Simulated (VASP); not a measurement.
# As (R-3m) in VASP: further runs, part 2 of 3

VASP 6.6.1. Earlier steps stand in the parts before.

### 5 Elastic constants, PBE

INCAR reads:

```
PREC     = Accurate       # precision mode
ENCUT    = 600            # plane-wave cutoff, eV
EDIFF    = 1E-8           # SCF threshold, eV
ISMEAR   = -1             # smearing method
SIGMA    = 0.05           # smearing width, eV
LREAL    = False          # projectors in reciprocal space
LASPH    = True           # aspherical terms in the spheres
NELM     = 60             # most SCF steps
ALGO     = Normal         # electronic algorithm
ISIF     = 3              # what is computed and relaxed
LWAVE    = False          # write WAVECAR
LCHARG   = True           # write CHGCAR
GGA      = PE             # functional
NBANDS   = 12             # bands
IBRION   = 6              # ionic algorithm
NFREE    = 2            
POTIM    = 0.015          # step
NSW      = 1              # ionic steps
```

KPOINTS reads:

```
Automatic mesh
0
Gamma
  7 7 7
```

POSCAR reads:

```
As
1.0
    1.8807968987      1.0858785957      3.5140619945
   -1.8807968987      1.0858785957      3.5140619945
    0.0000000000     -2.1717571915      3.5140619945
As
2
Direct
    0.2260000000      0.2260000000      0.2260000000
    0.7740000000      0.7740000000      0.7740000000
```

Command:

```
$ cat potpaw_PBE.64/As/POTCAR > POTCAR
$ mpirun -np 1 vasp_std > vasp.out
```

Run time: 5 min. Hardware: 1 thread of Intel Xeon 6975P-C (Granite Rapids), shared host; peak memory 0.35 GiB.

It converged, with:

```yaml
Voigt_bulk_modulus: 67 GPa
Highest_phonon_frequency_at_Γ: 261 cm⁻¹
```

Phonon frequencies in cm⁻¹ (negative: imaginary):
```
              q point        frequencies
(0.000, 0.000, 0.000)  0 0 0 201 201 261
```

Elastic tensor in Voigt notation (GPa, in the Cartesian axes of the cell as first typed):
```
131  67  42 -19   0   0
 67 131  42  19   0   0
 42  42  38   0   0   0
-19  19   0  36   0   0
  0   0   0   0  36 -19
  0   0   0   0 -19  32
```

Clamped-ion elastic tensor (GPa):
```
153  73  63 -35   0   0
 73 153  63  35   0   0
 63  63  71   0   0   0
-35  35   0  73   0   0
  0   0   0   0  73 -35
  0   0   0   0 -35  40
```

On the elastic constants: the pressures along x, y and z are 4.3, 4.3 and 3.3 GPa, from the first "in kB" line of OUTCAR. That line isn't among those quoted here. With IBRION = 6, VASP's tables follow a convention in which the nine constants of the upper-left block (C11, C12, …, C33) lack the cell's pressure, while stability, moduli and sound speeds follow from the slopes of stress against strain, which include it. So each of those nine had the mean of the pressures along its two axes added, and the others, such as C44, are unchanged. For a stress that isn't hydrostatic this is approximate, and the constants may still be off by about 1 GPa. That makes C11 131 GPa in place of 127, and the Voigt bulk modulus 67 GPa in place of 63.

Caveat: the cell is under stress, which shifts elastic constants.

### 6 Elastic constants, PBEsol

INCAR reads:

```
  PREC = Accurate
  ENCUT = 600
  EDIFF = 1E-8
  ISMEAR = -1
  SIGMA = 0.05
  LREAL = F
  LASPH = T
  NELM = 80
  ALGO = Normal
  ISIF = 3
  LWAVE = F
  LCHARG = T
  GGA = PS
  IBRION = 6
  NFREE = 2
  POTIM = 0.015
  NSW = 1
```

KPOINTS is that of step 5.

POSCAR is that of step 5.

Potentials or basis: VASP PAW PBE potentials, release 64 (As).

Command:

```
$ cat potpaw_PBE.64/As/POTCAR > POTCAR
$ mpirun -np 1 vasp_std > vasp.out
```

OUTCAR:

```text
PREC = Accurate
   ENCUT = 600
   EDIFF = 1E-8
   ISMEAR = -1
   LREAL = F
   LASPH = T
   NELM = 80
   ISIF = 3
   GGA = PS
   IBRION = 6
   NFREE = 2
   POTIM = 0.015
   NSW = 1

 ion  position               nearest neighbor table
   1  0.226  0.226  0.226-   2 2.51   2 2.51   2 2.51
   2  0.774  0.774  0.774-   1 2.51   1 2.51   1 2.51

  LATTYP: Found a trigonal (rhomboedric) cell.
 ALAT       =     4.1310000000
 COS(alpha) =     0.5854247172

  Lattice vectors:

 A1 = (   1.8807968987,   1.0858785957,   3.5140619945)
 A2 = (  -1.8807968987,   1.0858785957,   3.5140619945)
 A3 = (   0.0000000000,  -2.1717571915,   3.5140619945)

Analysis of symmetry for initial positions (statically):
=====================================================================
 Subroutine PRICEL returns:
 Original cell was already a primitive cell.

 Routine SETGRP: Setting up the symmetry group for a
 trigonal (rhombohedral) supercell.

 Subroutine GETGRP returns: Found 12 space group operations
 (whereof 12 operations were pure point group operations)
 out of a pool of 12 trial point group operations.

The static configuration has the point symmetry D_3d.

Analysis of symmetry for dynamics (positions and initial velocities):
=====================================================================
 Subroutine PRICEL returns:
 Original cell was already a primitive cell.

 Routine SETGRP: Setting up the symmetry group for a
 trigonal (rhombohedral) supercell.

 Subroutine GETGRP returns: Found 12 space group operations
 (whereof 12 operations were pure point group operations)
 out of a pool of 12 trial point group operations.

The dynamic configuration has the point symmetry D_3d.

 Subroutine INISYM returns: Found 12 space group operations
 (whereof 12 operations are pure point group operations),
 and found     1 'primitive' translations

----------------------------------------------------------------------------------------

                                     Primitive cell

  volume of cell :      43.0610

  direct lattice vectors                    reciprocal lattice vectors
     1.880796899  1.085878596  3.514061995     0.265844760  0.153485544  0.094856987
    -1.880796899  1.085878596  3.514061995    -0.265844760  0.153485544  0.094856987
     0.000000000 -2.171757191  3.514061995     0.000000000 -0.306971087  0.094856987

  length of vectors
     4.131000000  4.131000000  4.131000000     0.321292852  0.321292852  0.321292852

  position of ions in fractional coordinates (direct lattice)
     0.226000000  0.226000000  0.226000000
     0.774000000  0.774000000  0.774000000

  ion indices of the primitive-cell ions
   primitive index   ion index
                 1           1
                 2           2
[... 311 lines left out ...]
  energy without entropy =      -10.21171536  energy(sigma->0) =      -10.21295120

 E-fermi :   5.3150     XC(G=0): -10.1031

 val. band max:        5.3026609924   @ k =   0.4286   0.0000  -0.0000
 cond. band min:       5.3261346998   @ k =   0.4286   0.2857   0.2857
 fundamental gap:      0.0234737074
 Fermi energy:         5.3149819890

 k-point     1 :       0.0000    0.0000    0.0000
  band No.  band energies     occupation
      1      -9.7719      2.00000
      2      -0.4293      2.00000
      3       2.8917      2.00000
      4       3.2671      2.00000
      5       3.2671      2.00000
      6       6.8176      0.00000
      7       8.2062      0.00000
      8       8.2062      0.00000
      9      12.1906      0.00000
[... 265 lines left out ...]
 k-point    24 :       0.4286    0.2857    0.1429
  band No.  band energies     occupation
      1      -8.4150      2.00000
      2      -3.4541      2.00000
      3       0.5244      2.00000
      4       1.8025      2.00000
      5       4.2875      2.00000
      6       7.0470      0.00000
      7       8.3195      0.00000
      8       9.2461      0.00000
      9      11.2878      0.00000

 [... further k-points ...]

------------------------ aborting loop because EDIFF is reached ----------------------------------------

  FORCE on cell =-STRESS in cart. coord.  units (eV):
  Direction    XX          YY          ZZ          XY          YZ          ZX
  --------------------------------------------------------------------------------------
  -------------------------------------------------------------------------------------
  Total        0.3481197      0.3481197      0.0977416     -0.0000000     -0.0000000      0.0000000
  in kB       12.9525523     12.9525523      3.6366898     -0.0000000     -0.0000000      0.0000000
  external PRESSURE =       9.8472648 kB  Pullay stress =       0.0000000 kB
[... 17 lines left out ...]
  FREE ENERGIE OF THE ION-ELECTRON SYSTEM (eV)
  ---------------------------------------------------
  free  energy   TOTEN  =       -10.2141870317 eV

  energy  without entropy=      -10.2117153608  energy(sigma->0) =      -10.21295120

 INTERNAL STRAIN TENSORS FROM STRAINED CELLS
 ============================================

 INTERNAL STRAIN TENSOR FOR ION    1 for displacements in x,y,z  (eV/Angst):
          X           Y           Z          XY          YZ          ZX
  --------------------------------------------------------------------------------
  x     0.00000     0.00000     0.00000     3.09359     0.00000    -7.32280
  y     3.02221    -3.17725     0.00000    -0.00001    -7.71997     0.00057
  z    -5.76849    -5.81271    -9.51270    -0.00024     0.00991    -0.00013

 INTERNAL STRAIN TENSORS FROM DISPLACED ATOMS
 ============================================

 INTERNAL STRAIN TENSOR FOR ION    1 for displacements in x,y,z  (eV/Angst):
          X           Y           Z          XY          YZ          ZX
  --------------------------------------------------------------------------------
  x    -0.00000    -0.00000     0.00000     3.16092     0.00000    -7.31030
  y     3.16092    -3.16092     0.00000     0.00000    -7.31031     0.00000
  z    -5.77188    -5.77188    -9.11436     0.00000     0.00000     0.00000

 INTERNAL STRAIN TENSOR FOR ION    2 for displacements in x,y,z  (eV/Angst):
          X           Y           Z          XY          YZ          ZX
  --------------------------------------------------------------------------------
  x     0.00000     0.00000    -0.00000    -3.16092     0.00000     7.31030
  y    -3.16092     3.16092    -0.00000    -0.00000     7.31031     0.00000
  z     5.77188     5.77188     9.11436     0.00000    -0.00000     0.00000

 Eigenvectors and eigenvalues of the dynamical matrix
 ----------------------------------------------------

   1 f  =    7.730340 THz    48.571160 2PiTHz  257.856393 cm-1    31.970104 meV
             X         Y         Z           dx          dy          dz
      0.000000 -0.000000  2.382534     0.000000    0.000000   -0.707107
      0.000000 -0.000000  8.159652    -0.000000   -0.000000    0.707107
[... 11 lines left out ...]
   4 f  =    0.000000 THz     0.000001 2PiTHz    0.000004 cm-1     0.000000 meV
             X         Y         Z           dx          dy          dz
      0.000000 -0.000000  2.382534     0.041912   -0.488106   -0.509898
      0.000000 -0.000000  8.159652     0.041912   -0.488106   -0.509898

   5 f/i=    0.000000 THz     0.000000 2PiTHz    0.000000 cm-1     0.000000 meV
             X         Y         Z           dx          dy          dz
      0.000000 -0.000000  2.382534    -0.324182    0.440428   -0.448251
      0.000000 -0.000000  8.159652    -0.324182    0.440428   -0.448251

   6 f/i=    0.000000 THz     0.000000 2PiTHz    0.000002 cm-1     0.000000 meV
             X         Y         Z           dx          dy          dz
      0.000000 -0.000000  2.382534     0.627016    0.260338   -0.197673
      0.000000 -0.000000  8.159652     0.627016    0.260338   -0.197673

--------------------------------------------------------------------------------------------------------

 ELASTIC MODULI CONTR FROM IONIC RELAXATION (kBar)
 Direction    XX          YY          ZZ          XY          YZ          ZX
 --------------------------------------------------------------------------------
 XX        -204.0774    -66.5778   -213.6954     -0.0000    158.9987      0.0000
 YY         -66.5778   -204.0774   -213.6954      0.0000   -158.9987     -0.0000
 ZZ        -213.6954   -213.6954   -337.4457     -0.0000      0.0000      0.0000
 XY          -0.0000      0.0000     -0.0000    -68.7498      0.0000    158.9985
 YZ         158.9987   -158.9987      0.0000      0.0000   -367.7184     -0.0000
 ZX           0.0000     -0.0000      0.0000    158.9985     -0.0000   -367.7176
 --------------------------------------------------------------------------------

 TOTAL ELASTIC MODULI (kBar)
 Direction    XX          YY          ZZ          XY          YZ          ZX
 --------------------------------------------------------------------------------
 XX        1258.7608    598.5473    368.1825     -0.0000   -180.9812      0.0000
 YY         598.5473   1258.7608    368.1825      0.0000    180.9812     -0.0000
 ZZ         368.1825    368.1825    318.0810     -0.0000     -0.0000      0.0000
 XY          -0.0000      0.0000     -0.0000    330.1067      0.0000   -180.9812
 YZ        -180.9812    180.9812     -0.0000      0.0000    339.6821     -0.0000
 ZX           0.0000     -0.0000      0.0000   -180.9812     -0.0000    339.6825
 --------------------------------------------------------------------------------
```

OSZICAR:

```text
N       E                     dE             d eps       ncg     rms          rms(c)
DAV:   1     0.330443255583E+02    0.33044E+02   -0.47211E+03   792   0.104E+03
DAV:   2    -0.880292472277E+01   -0.41847E+02   -0.40869E+02  1227   0.127E+02
DAV:   3    -0.102456192096E+02   -0.14427E+01   -0.14345E+01   932   0.285E+01
DAV:   4    -0.102557725791E+02   -0.10153E-01   -0.10127E-01   948   0.228E+00
[... 165 lines left out ...]
DAV:   3    -0.102141894712E+02    0.39509E-04   -0.13168E-04   924   0.806E-02    0.231E-02
DAV:   4    -0.102141865147E+02    0.29565E-05   -0.21086E-05   977   0.301E-02    0.731E-03
DAV:   5    -0.102141870265E+02   -0.51182E-06   -0.12749E-06   820   0.896E-03    0.135E-03
DAV:   6    -0.102141870385E+02   -0.12027E-07   -0.53674E-08   937   0.177E-03    0.745E-04
DAV:   7    -0.102141870317E+02    0.68150E-08   -0.18347E-08   425   0.862E-04
  17 F= -.10214187E+02 E0= -.10212951E+02  d E =-.247167E-02
```

stdout:

```text
POSCAR found type information on POSCAR As
 POSCAR found :  1 types and       2 ions
 scaLAPACK will be used
 -----------------------------------------------------------------------------
|                                                                             |
|                                                                             |
|     You enforced a specific xc type in the INCAR file but a different       |
|     I HOPE YOU KNOW WHAT YOU ARE DOING!                                     |
[... 32 lines left out ...]
 Finite differences progress:
 bond charge predicted
 Finite differences progress:
 bond charge predicted
 Finite differences progress:
 bond charge predicted
 Finite differences progress:
 bond charge predicted
 Finite differences progress:
 bond charge predicted
 Finite differences progress:
 bond charge predicted
 Finite differences progress:
```

Run time: 3.6 min. Hardware: 1 thread of Intel Xeon 6975P-C (Granite Rapids), shared host; peak memory 0.32 GiB.

What came out:

```yaml
Voigt_bulk_modulus: 62 GPa
Highest_phonon_frequency_at_Γ: 258 cm⁻¹
```

Phonon frequencies in cm⁻¹ (negative: imaginary):
| q point | frequencies |
| --- | --- |
| (0.000, 0.000, 0.000) | 0 0 0 198 198 258 |

Elastic tensor in Voigt notation (GPa, in the Cartesian axes of the cell as first typed):
```
127  61  37 -18   0   0
 61 127  37  18   0   0
 37  37  32   0   0   0
-18  18   0  34   0   0
  0   0   0   0  34 -18
  0   0   0   0 -18  33
```

Clamped-ion elastic tensor (GPa):
```
147  67  59 -34   0   0
 67 147  59  34   0   0
 59  59  65   0   0   0
-34  34   0  71   0   0
  0   0   0   0  71 -34
  0   0   0   0 -34  40
```

On the elastic constants: here the pressures along x, y and z are 0.96, 0.96 and −0.14 GPa, so each of the nine constants of the upper-left block (C11, C12, …, C33) had the mean of the pressures along its two axes added. For a stress that isn't hydrostatic this is approximate, and the constants may still be off by about 1.1 GPa. The stress quoted in this step is from later in the run. That makes C11 127 GPa in place of 126, and the Voigt bulk modulus 62 GPa in place of 61. The table in the OUTCAR excerpt is as VASP printed it.

Caveat: the PAW data sets were made with another functional, which shifts forces and pressure a little.

(Part 2 of 3 ends here.)
